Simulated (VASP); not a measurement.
# Bi4BN3 (I-43m) in VASP: single point with PBE

Aim: the single point of Bi4BN3 with PBE.

Program: VASP 6.6.1. These are calculated values, not measurements. Logs are shortened: lines on timing, memory, paths and dates and some standing lists are left out, and cuts for length are marked.

## (1) The cell of the first run

Symmetry: I-43m, No. 217, cubic system. The conventional cell has a = 6.513 Å, b = 6.513 Å, c = 6.513 Å, α = 90.00°, β = 90.00°, γ = 90.00°. B (site symmetry -43m) has 4 Bi at 2.34 Å within 3.1 Å. Within 3.1 Å of Bi (site symmetry 3m) lie 1 B at 2.34 Å and 6 N at 2.70 to 3.01 Å. Within 3.6 Å of N (site symmetry -42m) lie 8 Bi at 2.70 to 3.01 Å and 2 B at 3.26 Å and 4 N at 3.26 Å.

The cell was generated, and may not be a known phase.

## (2) Single point, PBE

INCAR reads:

```
SYSTEM = Bi4BN3
PREC = Accurate ; ENCUT = 600
EDIFF = 1E-6 ; ISMEAR = 0
SIGMA = 0.15 ; LREAL = .FALSE.
LASPH = .TRUE. ; NELM = 120
ALGO = Normal ; ISIF = 2
LWAVE = .FALSE. ; LCHARG = .FALSE.
GGA = PE ; NBANDS = 49
GGA_COMPAT = .FALSE.
```

KPOINTS reads:

```
Automatic mesh
0
G
  3 3 3
  0 0 0
```

POSCAR reads:

```
Bi4BN3
1.0
   -3.2564043815      3.2564043815      3.2564043815
    3.2564043815     -3.2564043815      3.2564043815
    3.2564043815      3.2564043815     -3.2564043815
B Bi N
1 4 3
Direct
    0.0000000000      0.0000000000      0.0000000000
    0.4149652651      0.4149652651      0.4149652651
    0.5850347349      0.0000000000      0.0000000000
    0.0000000000      0.0000000000      0.5850347349
    0.0000000000      0.5850347349      0.0000000000
    0.0000000000      0.5000000000      0.5000000000
    0.5000000000      0.0000000000      0.5000000000
    0.5000000000      0.5000000000      0.0000000000
```

Potentials or basis: VASP PAW PBE potentials, release 64 (B, Bi_d, N).

On the command line:

```
$ cat potpaw_PBE.64/B/POTCAR potpaw_PBE.64/Bi_d/POTCAR potpaw_PBE.64/N/POTCAR > POTCAR
$ mpirun -np 1 vasp_std > vasp.out
```

OUTCAR:

```text
SYSTEM = Bi4BN3
   PREC = Accurate
   ENCUT = 600
   EDIFF = 1E-6
   ISMEAR = 0
   LREAL = .FALSE.
   LASPH = .TRUE.
   NELM = 120
   ISIF = 2
   GGA = PE

 ion  position               nearest neighbor table
   1  0.000  0.000  0.000-   2 2.34   3 2.34   4 2.34   5 2.34
   2  0.415  0.415  0.415-   1 2.34   6 2.70   7 2.70   8 2.70   4 3.35   5 3.35   3 3.35   4 3.35
                             5 3.35   3 3.35   4 3.82   5 3.82   3 3.82
   3  0.585  0.000  0.000-   1 2.34   6 2.70   7 2.70   8 2.70   5 3.35   4 3.35   2 3.35   4 3.35
                             5 3.35   2 3.35   2 3.82   4 3.82   5 3.82
   4  0.000  0.000  0.585-   1 2.34   8 2.70   6 2.70   7 2.70   5 3.35   3 3.35   5 3.35   3 3.35
                             2 3.35   2 3.35   2 3.82   3 3.82   5 3.82
   5  0.000  0.585  0.000-   1 2.34   7 2.70   6 2.70   8 2.70   3 3.35   3 3.35   4 3.35   4 3.35
                             2 3.35   2 3.35   2 3.82   3 3.82   4 3.82
   6  0.000  0.500  0.500-   2 2.70   4 2.70   5 2.70   3 2.70
   7  0.500  0.000  0.500-   2 2.70   3 2.70   4 2.70   5 2.70
   8  0.500  0.500  0.000-   2 2.70   3 2.70   5 2.70   4 2.70

  LATTYP: Found a body centered cubic cell.
 ALAT       =     6.5128087630

  Lattice vectors:

 A1 = (  -3.2564043815,   3.2564043815,   3.2564043815)
 A2 = (   3.2564043815,  -3.2564043815,   3.2564043815)
 A3 = (   3.2564043815,   3.2564043815,  -3.2564043815)

Analysis of symmetry for initial positions (statically):
=====================================================================
 Subroutine PRICEL returns:
 Original cell was already a primitive cell.

 Routine SETGRP: Setting up the symmetry group for a
 body centered cubic supercell.

 Subroutine GETGRP returns: Found 24 space group operations
 (whereof 24 operations were pure point group operations)
 out of a pool of 48 trial point group operations.

The static configuration has the point symmetry T_d .

Analysis of symmetry for dynamics (positions and initial velocities):
=====================================================================
 Subroutine PRICEL returns:
 Original cell was already a primitive cell.

 Routine SETGRP: Setting up the symmetry group for a
 body centered cubic supercell.

 Subroutine GETGRP returns: Found 24 space group operations
 (whereof 24 operations were pure point group operations)
 out of a pool of 48 trial point group operations.

The dynamic configuration has the point symmetry T_d .

 Subroutine INISYM returns: Found 24 space group operations
 (whereof 24 operations are pure point group operations),
 and found     1 'primitive' translations

----------------------------------------------------------------------------------------

                                     Primitive cell

  volume of cell :     138.1259

  direct lattice vectors                    reciprocal lattice vectors
    -3.256404381  3.256404381  3.256404381     0.000000000  0.153543584  0.153543584
     3.256404381 -3.256404381  3.256404381     0.153543584  0.000000000  0.153543584
     3.256404381  3.256404381 -3.256404381     0.153543584  0.153543584  0.000000000

  length of vectors
     5.640257839  5.640257839  5.640257839     0.217143419  0.217143419  0.217143419

  position of ions in fractional coordinates (direct lattice)
     0.000000000  0.000000000  0.000000000
     0.414965265  0.414965265  0.414965265
     0.585034735  0.000000000  0.000000000
     0.000000000  0.000000000  0.585034735
     0.000000000  0.585034735  0.000000000
     0.000000000  0.500000000  0.500000000
     0.500000000  0.000000000  0.500000000
     0.500000000  0.500000000  0.000000000

  ion indices of the primitive-cell ions
   primitive index   ion index
                 1           1
                 2           2
                 3           3
                 4           4
                 5           5
                 6           6
                 7           7
                 8           8

----------------------------------------------------------------------------------------

 KPOINTS: Automatic mesh

Automatic generation of k-mesh.
 Grid dimensions read from file:
 generate k-points for:    3    3    3

 Generating k-lattice:

  Cartesian coordinates                     Fractional coordinates (reciprocal lattice)
     0.000000000  0.051181195  0.051181195     0.333333333  0.000000000  0.000000000
     0.051181195  0.000000000  0.051181195     0.000000000  0.333333333  0.000000000
     0.051181195  0.051181195  0.000000000     0.000000000  0.000000000  0.333333333

  Length of vectors
     0.072381140  0.072381140  0.072381140

  Shift w.r.t. Gamma in fractional coordinates (k-lattice)
     0.000000000  0.000000000  0.000000000

 Subroutine IBZKPT returns following result:
 ===========================================

 Found      4 irreducible k-points:

 Following reciprocal coordinates:
            Coordinates               Weight
  0.000000  0.000000  0.000000      1.000000
  0.333333  0.000000  0.000000     12.000000
  0.333333  0.333333  0.000000      8.000000
 -0.333333  0.333333  0.333333      6.000000
   k-points           NKPTS =      4   k-points in BZ     NKDIM =      4   number of bands    NBANDS=     49
   number of dos      NEDOS =    301   number of ions     NIONS =      8
   total plane-waves  NPLWV = 110592
   dimension x,y,z NGX =    48 NGY =   48 NGZ =   48
   dimension x,y,z NGXF=    96 NGYF=   96 NGZF=   96
   ions per type =               1   4   3
   NGX,Y,Z   is equivalent  to a cutoff of  14.15, 14.15, 14.15 a.u.
   NGXF,Y,Z  is equivalent  to a cutoff of  28.30, 28.30, 28.30 a.u.
 SYSTEM =  Bi4BN3
   PREC   = accura    normal or accurate (medium, high low for compatibility)
   ISTART =      0    job   : 0-new  1-cont  2-samecut
   ICHARG =      2    charge: 1-file 2-atom 10-const
   ISPIN  =      1    spin polarized calculation?
   LNONCOLLINEAR =      F non collinear calculations
   LSORBIT =      F    spin-orbit coupling
   LASPH  =      T    aspherical Exc in radial PAW
   ENCUT  =  600.0 eV  44.10 Ry    6.64 a.u.  11.26 11.26 11.26*2*pi/ulx,y,z
   NELM   =    120;   NELMIN=  2; NELMDL= -5     # of ELM steps
   EDIFF  = 0.1E-05   stopping-criterion for ELM
   LREAL  =      F    real-space projection
   EDIFFG = 0.1E-04   stopping-criterion for IOM
   NSW    =      0    number of steps for IOM
   IBRION =     -1    ionic relax: 0-MD 1-quasi-New 2-CG
   NFREE  =      0    steps in history (QN), initial steepest desc. (CG)
   ISIF   =      2    stress and relaxation
   ISYM   =      2    0-nonsym 1-usesym 2-fastsym
   POTIM  = 0.5000    time-step for ionic-motion
   TEBEG  =    0.0;   TEEND  =   0.0 temperature during run
   PSTRESS=    0.0 pullay stress
   NELECT =      78.0000    total number of electrons
   NUPDOWN=      -1.0000    fix difference up-down
   EMIN   =  10.00;   EMAX   =-10.00  energy-range for DOS
   EFERMI =   0.00;   METHOD = LEGACY
   ISMEAR =     0;   SIGMA  =   0.15  broadening in eV -4-tet -1-fermi 0-gaus
   EFERMI_NEDOS =   21; number of points for ismear=-14 and -15
   IALGO  =     38    algorithm
   IMIX   =      4    mixing-type and parameters
     AMIX     =   0.40;   BMIX     =  1.00
     AMIX_MAG =   1.60;   BMIX_MAG =  1.00
  volume/ion in A,a.u.               =      17.27       116.51
  Fermi-wavevector in a.u.,A,eV,Ry     =   1.353157  2.557095 24.912711  1.831033
  Thomas-Fermi vector in A             =   2.480435
   LORBIT       =      0    0 simple, 1 ext, 2 COOP (PROOUT), +10 PAW based schemes
   GGA     = PE    functional components
   LHFCALC =     F    Hartree Fock is set to
   AEXX    =    0.0000 exact exchange contribution
   IVDW    =     0    specifies the selected vdW correction
   LEPSILON=     F    determine dielectric tensor
   LRPA    =     F    only Hartree local field effects (RPA)
 non-spin polarized calculation
 Gauss-broadening in eV      SIGMA  =   0.15
  energy-cutoff  :      600.00
  volume of cell :      138.13
 maximum number of plane-waves:      4613
 NGX is ok and might be reduce to    48
   NGX = 23   NGY = 23   NGZ = 23

 number of electron      77.9999989 magnetization

 Free energy of the ion-electron system (eV)
  ---------------------------------------------------
  ext. energy  EPLUGINS =         0.00000000
  ---------------------------------------------------
  free energy    TOTEN  =       -35.87743861 eV

  energy without entropy =      -35.76899966  energy(sigma->0) =      -35.82321914

 E-fermi :   8.1980     XC(G=0): -11.2361

 val. band max:        8.0854717613   @ k =   0.3333   0.3333   0.0000
 cond. band min:       8.2480952778   @ k =   0.3333   0.0000   0.0000
 fundamental gap:      0.1626235166
 Fermi energy:         8.1980192052

 k-point     1 :       0.0000    0.0000    0.0000
  band No.  band energies     occupation
      1     -14.8727      2.00000
      2     -14.8727      2.00000
      3     -14.7873      2.00000
      4     -14.7873      2.00000
      5     -14.7873      2.00000
      6     -14.7773      2.00000
[... 41 lines left out ...]
     48      13.5406      0.00000
     49      15.7383      0.00000

 k-point     2 :       0.3333    0.0000    0.0000
  band No.  band energies     occupation
      1     -14.8534      2.00000
      2     -14.8338      2.00000
      3     -14.8142      2.00000
      4     -14.7995      2.00000
      5     -14.7796      2.00000
      6     -14.7527      2.00000
[... 41 lines left out ...]
     48      13.0017      0.00000
     49      14.6700      0.00000

 k-point     3 :       0.3333    0.3333    0.0000
  band No.  band energies     occupation
      1     -14.8275      2.00000
      2     -14.8275      2.00000
      3     -14.8108      2.00000
      4     -14.7888      2.00000
      5     -14.7712      2.00000
      6     -14.7712      2.00000
[... 41 lines left out ...]
     48      11.8507      0.00000
     49      13.5999      0.00000

 k-point     4 :      -0.3333    0.3333    0.3333
  band No.  band energies     occupation
      1     -14.8552      2.00000
      2     -14.8356      2.00000
      3     -14.8356      2.00000
      4     -14.8020      2.00000
      5     -14.7666      2.00000
      6     -14.7666      2.00000
[... 41 lines left out ...]
     48      12.8579      0.00000
     49      12.9543      0.00000

------------------------ aborting loop because EDIFF is reached ----------------------------------------

  FORCE on cell =-STRESS in cart. coord.  units (eV):
  Direction    XX          YY          ZZ          XY          YZ          ZX
  --------------------------------------------------------------------------------------
  -------------------------------------------------------------------------------------
  Total       -0.2640643     -0.2640643     -0.2640643      0.0000000      0.0000000      0.0000000
  in kB       -3.0629885     -3.0629885     -3.0629885      0.0000000      0.0000000      0.0000000
  external PRESSURE =      -3.0629885 kB  Pullay stress =       0.0000000 kB

 VOLUME and BASIS-vectors are now :
 -----------------------------------------------------------------------------
  energy-cutoff  :      600.00
  volume of cell :      138.13
      direct lattice vectors                 reciprocal lattice vectors
    -3.256404381  3.256404381  3.256404381     0.000000000  0.153543584  0.153543584
     3.256404381 -3.256404381  3.256404381     0.153543584  0.000000000  0.153543584
     3.256404381  3.256404381 -3.256404381     0.153543584  0.153543584  0.000000000

 POSITION                                       TOTAL-FORCE (eV/Angst)
 -----------------------------------------------------------------------------------
      0.00000      0.00000      0.00000        -0.000000      0.000000     -0.000000
      1.35129      1.35129      1.35129         0.004578      0.004578      0.004578
     -1.90511      1.90511      1.90511         0.004578     -0.004578     -0.004578
      1.90511      1.90511     -1.90511        -0.004578     -0.004578      0.004578
      1.90511     -1.90511      1.90511        -0.004578      0.004578     -0.004578
      3.25640      0.00000      0.00000        -0.000000     -0.000000     -0.000000
      0.00000      3.25640      0.00000        -0.000000      0.000000     -0.000000
      0.00000      0.00000      3.25640        -0.000000     -0.000000     -0.000000
 -----------------------------------------------------------------------------------
    total drift:                                0.000000      0.000000      0.000000

  FREE ENERGIE OF THE ION-ELECTRON SYSTEM (eV)
  ---------------------------------------------------
  free  energy   TOTEN  =       -35.8774386125 eV

  energy  without entropy=      -35.7689996596  energy(sigma->0) =      -35.82321914
```

It took 53 s on 1 thread of Intel Xeon 8481C, shared host; peak memory 0.32 GiB.

What came out:

- Free energy: -35.8774 eV
- Pressure: -0.3 GPa
- Largest force: 0.008 eV/Å
- Band gap on the k mesh: zero (bands 39 and 40 overlap by 0.33 eV)

Forces on the atoms (eV/Å):
```
B    0.000  0.000  0.000
Bi   0.005  0.005  0.005
Bi   0.005 -0.005 -0.005
Bi  -0.005 -0.005  0.005
Bi  -0.005  0.005 -0.005
N    0.000  0.000  0.000
N    0.000  0.000  0.000
N    0.000  0.000  0.000
```

Caveat: the k points lie up to 0.45 Å⁻¹ apart; spin-orbit coupling is left out, which moves the levels of the heavy elements.

The gap in the log of VASP goes by the Fermi energy; the results here count the filled bands.